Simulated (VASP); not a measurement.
A run of VASP 6.6.1 is set up as follows.

File INCAR:

```
SYSTEM = Na3SF
ALGO = Normal
EDIFF = 1E-6
ENCUT = 600
GGA = PE
GGA_COMPAT = .FALSE.
ISIF = 2
ISMEAR = 0
LASPH = .TRUE.
LCHARG = .TRUE.
LELF = .TRUE.
LREAL = .FALSE.
LVHAR = .TRUE.
LWAVE = .FALSE.
NBANDS = 25
NELM = 120
PREC = Accurate
SIGMA = 0.1
```

The input KPOINTS:

```
k-points
0
G
  4 4 4
  0 0 0
```

File POSCAR:

```
Na3SF
1.0
    4.4570492382      0.0000000000      0.0000000000
    0.0000000000      4.4570492382      0.0000000000
    0.0000000000      0.0000000000      4.4570492382
Na S F
3 1 1
Direct
    0.0000000000      0.5000000000      0.5000000000
    0.5000000000      0.5000000000      0.0000000000
    0.5000000000      0.0000000000      0.5000000000
    0.0000000000      0.0000000000      0.0000000000
    0.5000000000      0.5000000000      0.5000000000
```

Potentials or basis: VASP PAW PBE potentials, release 64 (Na_pv, S, F).

Launch:

```console
$ cat potpaw_PBE.64/Na_pv/POTCAR potpaw_PBE.64/S/POTCAR potpaw_PBE.64/F/POTCAR > POTCAR
$ mpirun -np 1 vasp_std > vasp.out
```

(1) Estimate the pressure.

(2) What does it give for the band gap on the k mesh?

## Answers

(1) -0.1 GPa.

(2) 2.33 eV (least direct gap 2.47 eV).

The PBE single point behind this (5 atoms in its input) took 60 s on one MPI rank of Intel Xeon (Emerald Rapids). The host was shared with other jobs.
